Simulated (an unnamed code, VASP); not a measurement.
# One calculation of ZrSi2, two programs

The input INCAR:

```
ALGO = Normal ; EDIFF = 1E-6
ENCUT = 500 ; GGA = PE
GGA_COMPAT = False ; ISIF = 2
ISMEAR = 0 ; LASPH = True
LCHARG = False ; LREAL = False
LWAVE = False ; NBANDS = 17
NELM = 120 ; PREC = Accurate
SIGMA = 0.1
```

KPOINTS

```
k-points
0
Gamma
  14 14 8
```

Contents of POSCAR:

```
ZrSi2
1.0
    2.9891958253      0.0000000000      0.0000000000
    0.0000000000      2.9891958253      0.0000000000
    0.0000000000      0.0000000000      5.4796161279
Si Zr
2 1
Direct
    0.5000000000      0.5000000000      0.7205130000
    0.5000000000      0.5000000000      0.2794870000
    0.0000000000      0.0000000000      0.0000000000
```

Input for the unnamed code:

```yaml
crystal:
  lattice:
    - [2.9891958253, 0.0, 0.0]
    - [0.0, 2.9891958253, 0.0]
    - [0.0, 0.0, 5.4796161279]
  atoms:
    - { symbol: Si, position: [0.5, 0.5, 0.720513] }
    - { symbol: Si, position: [0.5, 0.5, 0.279487] }
    - { symbol: Zr, position: [0.0, 0.0, 0.0] }
basis:
  ecutwfc: 420
kpoints:
  mp_grid: { grid: [14, 14, 8] }
hamiltonian:
  xc: pbe
scf:
  occupations: { method: gaussian, width: 0.1 }
output:
  forces: true
  stress: true
  eigenvalues: true
```

Alike in both runs: task single point; functional PBE; k mesh 14 × 14 × 8; occupations gaussian, width 0.1 eV; no spin polarisation.

```csv
,VASP,unnamed code
version,VASP 6.6.1,unnamed code
potentials or method,"VASP PAW PBE potentials, release 64 (Si, Zr_sv), cutoff 500 eV","scalar-relativistic, plane waves, PAW"
valence electrons in the cell,20,20
```

The unnamed code gave:

```
gap on the k mesh at the Fermi level (eV)                     : none
pressure (GPa)                                                : 26.3
traceless stress, the component that is largest in VASP (GPa) : 5.98
rms of the force components (eV/Å)                            : 1.629
```

Q: What did VASP give for the same quantities?

A: gap on the k mesh at the Fermi level (eV): none; pressure (GPa): 26.3; traceless stress, the component that is largest in VASP (GPa): 5.95; rms of the force components (eV/Å): 1.632.

Atom by atom the forces differ by 0.003 eV/Å (rms over components). A gap of «none» marks a metal or a gap that the smearing closes. With one functional, cell and mesh, what is left measures potentials, basis and numerics.
